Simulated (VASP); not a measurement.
CuSi8O16 (a cell with a defect): single point with PBE

The system is CuSi8O16 (a cell with a defect).

```
Si O Cu
1.0
     0.00000    5.08139    7.09441
     5.08139    0.00000    7.09441
     5.08139    5.08139    0.00000
Si O Cu
8 16 1
Direct
  0.26013 0.23653 0.46814
  0.75366 0.74425 0.95645
  0.08401 0.66584 0.12756
  0.58814 0.16056 0.62748
  0.42039 0.82487 0.37810
  0.92861 0.31697 0.89016
  0.00734 0.98886 0.30498
  0.51068 0.48127 0.80604
  0.09846 0.22356 0.68162
  0.58963 0.73302 0.17148
  0.49200 0.32838 0.76122
  0.99361 0.83048 0.26033
  0.41884 0.25937 0.49285
  0.91343 0.75618 0.00215
  0.20978 0.85416 0.40838
  0.71564 0.35560 0.89828
  0.02788 0.14723 0.09206
  0.53879 0.63830 0.57849
  0.38244 0.03576 0.37077
  0.88542 0.53415 0.86993
  0.30260 0.61489 0.97101
  0.80134 0.12440 0.46996
  0.10818 0.45334 0.30532
  0.62678 0.94529 0.78329
  0.82834 0.53029 0.44863
```

```json
{
 "Program": "VASP 6.6.1",
 "Task": "single point",
 "Functional": "PBE",
 "Potentials or basis": "VASP PAW PBE potentials, release 64 (Si, O, Cu)",
 "Cutoff": "520 eV",
 "k mesh": "1 × 1 × 1, shifted",
 "Occupations": "fermi-dirac, width 0.01 eV",
 "Spin": "no spin polarisation",
 "Dipole correction": "no",
 "Charge": "1",
 "Further INCAR settings": "ALGO = Normal; EDIFF = 1e-06; NBANDS = 88; NELECT = 138.0"
}
```

The largest force is 0.057 eV/Å.

Forces in eV/Å, atoms in the order of the input:
```
Si  -0.016 -0.004  0.013
Si  -0.005  0.003 -0.003
Si   0.016 -0.015  0.006
Si   0.023 -0.026  0.004
Si  -0.018  0.019 -0.003
Si  -0.019  0.020 -0.011
Si   0.005  0.020  0.005
Si   0.014  0.003 -0.002
O   -0.001 -0.010  0.012
O    0.001  0.000  0.021
O   -0.005 -0.002  0.009
O    0.002  0.003  0.012
O    0.000  0.010 -0.006
O   -0.008 -0.003 -0.018
O    0.003 -0.020 -0.006
O    0.001 -0.002  0.007
O   -0.001 -0.002 -0.015
O    0.034 -0.002 -0.045
O    0.001 -0.003  0.005
O   -0.008 -0.010 -0.006
O   -0.010  0.004 -0.005
O   -0.007  0.001 -0.017
O   -0.023  0.012  0.027
O    0.012  0.007  0.007
Cu   0.011 -0.004  0.010
```

Levels at points of the mesh, in eV from the Fermi level:
| k point | band 66 | band 67 | band 68 | band 69 | band 70 | band 71 | band 72 | band 73 |
| --- | --- | --- | --- | --- | --- | --- | --- | --- |
| (0.25, 0.25, 0.25) | -0.85 | -0.79 | -0.62 | -0.29 | 3.08 | 5.01 | 5.51 | 5.81 |

It used 420 s of CPU time on 1 thread of Intel Xeon 8481C, on a shared host.

Caveat: the cell carries a net charge on a neutralising background, which shifts energy and pressure; the cell is charged against a uniform background, so pressure and absolute levels hang on convention.
